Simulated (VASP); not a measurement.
Here is a VASP 6.6.1 calculation.

INCAR

```
  ALGO = Normal
  EDIFF = 1E-6
  ENCUT = 520
  GGA = PS
  GGA_COMPAT = F
  ISIF = 2
  ISMEAR = 0
  LASPH = T
  LCHARG = T
  LELF = T
  LREAL = Auto
  LVHAR = T
  LWAVE = F
  NBANDS = 218
  NELECT = 378.0
  NELM = 120
  PREC = Accurate
  SIGMA = 0.05
```

KPOINTS

```
k-points
0
Gamma
  2 2 1
```

File POSCAR:

```
Zr16O30F
1.0
   -5.2188420000     -5.3103810000      0.0000000000
    5.2188420000     -5.3103810000      0.0000000000
    0.0000000000      0.0000000000     10.2163510000
Zr O F
16 30 1
Direct
    0.8064092313      0.3494616939      0.1346656942
    0.8522173212      0.8132575289      0.1340144833
    0.0820359632      0.5646888199      0.3563580578
    0.0574102213      0.1029394786      0.3643696267
    0.9406501842      0.9010525110      0.6396053738
    0.8983711167      0.4422833486      0.6382025246
    0.1924327711      0.6498152709      0.8622859571
    0.1494999349      0.1932602173      0.8629920800
    0.3087034980      0.8526532860      0.1392748742
    0.3507283757      0.3056043808      0.1381638121
    0.5980261500      0.0612231581      0.3636960985
    0.5716811411      0.6077385653      0.3575970520
    0.4472579691      0.3929265676      0.6483845357
    0.3974122909      0.9410673776      0.6385104623
    0.6936049831      0.1471226408      0.8625493584
    0.6486783730      0.6924672058      0.8621007638
    0.7605933165      0.5835147616      0.0294260642
    0.0847035409      0.7598130767      0.0314471380
    0.0823261712      0.3398811996      0.2262901891
    0.0825867042      0.8302163508      0.2729371769
    0.8288217327      0.5845939902      0.2695450656
    1.0195240544      0.3341731662      0.4728028628
   -0.0237808878      0.6683191987      0.5269795448
    0.6602648098      0.4814732312      0.5322512901
    0.1721436041      0.4171512130      0.7241423087
    0.9180398962      0.1699954067      0.7270084984
    0.9210112873      0.6670683628      0.7732852953
    0.6671683603      0.4187456259      0.7777143718
    0.2428602941      0.4196659916      0.9695112276
    0.9188438272      0.2400555060      0.9701493224
    0.2582668928      0.0835085843      0.0314842354
    0.5835229533      0.2539977444      0.0320589024
    0.8323264140      0.0832167457      0.2275519899
    0.5804744625      0.8337969429      0.2254721867
    0.5772773831      0.3373502115      0.2740534267
    0.3290621346      0.0824283028      0.2754149696
    0.8283993519      1.0172985368      0.4721742626
    0.5081522957      0.8287851104      0.4702042833
    0.4769494439      0.1696866450      0.5302199386
    0.1648819538     -0.0188429031      0.5293339080
    0.6673355312      0.9180062739      0.7260500349
    0.4163269649      0.6662356611      0.7231144466
    0.4227328745      0.1682484506      0.7770965387
    0.1693772629      0.9210066474      0.7748208729
    0.7442392963      0.9175377024      0.9677997555
    0.4192150843      0.7412238748      0.9700637733
    0.3325191518      0.5005046934      0.4490850011
```

Potentials or basis: VASP PAW PBE potentials, release 64 (Zr_sv, O, F).

Command:

```console
$ cat potpaw_PBE.64/Zr_sv/POTCAR potpaw_PBE.64/O/POTCAR potpaw_PBE.64/F/POTCAR > POTCAR
$ mpirun -np 1 vasp_std > vasp.out
```

(1) Predict the largest force.

Answers

(1) 1.118 eV/Å.

Caveat: the k points lie up to 0.62 Å⁻¹ apart; the cell carries a net charge on a neutralising background, which shifts energy and pressure; the PAW data sets were made with another functional, which shifts forces and pressure a little.

The PBEsol single point behind this (47 atoms in its input) needed 31 min on one MPI rank of Intel Xeon 8259CL. The host was shared with other jobs.
